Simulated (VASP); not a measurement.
A run of VASP 6.6.1 is set up as follows.

File INCAR:

```
SYSTEM = TaGeW6
ALGO     = Normal         ! electronic algorithm
EDIFF    = 1E-6           ! SCF threshold, eV
ENCUT    = 500            ! plane-wave cutoff, eV
GGA      = PE             ! functional
GGA_COMPAT= .FALSE.      
ISIF     = 2              ! what is computed and relaxed
ISMEAR   = 0              ! smearing method
LASPH    = .TRUE.         ! aspherical terms in the spheres
LCHARG   = .TRUE.         ! write CHGCAR
LELF     = .TRUE.         ! ELF
LREAL    = .FALSE.        ! projectors in reciprocal space
LVHAR    = .TRUE.       
LWAVE    = .FALSE.        ! write WAVECAR
NBANDS   = 64             ! bands
NELM     = 120            ! most SCF steps
PREC     = Accurate       ! precision mode
SIGMA    = 0.2            ! smearing width, eV
```

File KPOINTS:

```
k-points
0
G
  3 3 3
  0 0 0
```

The input POSCAR:

```
TaGeW6
1.0
    5.0709863511      0.0000000000      0.0000000000
    0.0000000000      5.0709863511      0.0000000000
    0.0000000000      0.0000000000      5.0709863511
Ta Ge W
1 1 6
Direct
    0.5000000000      0.5000000000      0.5000000000
    0.0000000000      0.0000000000      0.0000000000
    0.0000000000      0.5000000000      0.7527434557
    0.5000000000      0.2472565443      0.0000000000
    0.7527434557      0.0000000000      0.5000000000
    0.0000000000      0.5000000000      0.2472565443
    0.5000000000      0.7527434557      0.0000000000
    0.2472565443      0.0000000000      0.5000000000
```

Potentials or basis: VASP PAW PBE potentials, release 64 (Ta_pv, Ge_d, W_sv).

Command:

```console
$ cat potpaw_PBE.64/Ta_pv/POTCAR potpaw_PBE.64/Ge_d/POTCAR potpaw_PBE.64/W_sv/POTCAR > POTCAR
$ mpirun -np 1 vasp_std > vasp.out
```

Q: Predict the pressure.

A: 0.4 GPa.

Q: Predict the band gap on the k mesh.

A: Zero (an odd number of electrons rules out a gap without spin polarisation).

Forces on the atoms (eV/Å):
```
Ta   0.000  0.000  0.000
Ge   0.000  0.000  0.000
W    0.000  0.000 -0.019
W    0.000  0.019  0.000
W   -0.019  0.000  0.000
W    0.000  0.000  0.019
W    0.000 -0.019  0.000
W    0.019  0.000  0.000
```

Caveat: the k points lie up to 0.41 Å⁻¹ apart, too coarse for converged energies and pressures of a metal; spin-orbit coupling is left out, which moves the levels of the heavy elements.

Run time: the PBE single point behind this (8 atoms in its input) took 64 s on one MPI rank of Intel Xeon 8481C. The host was shared, so the time is rough.
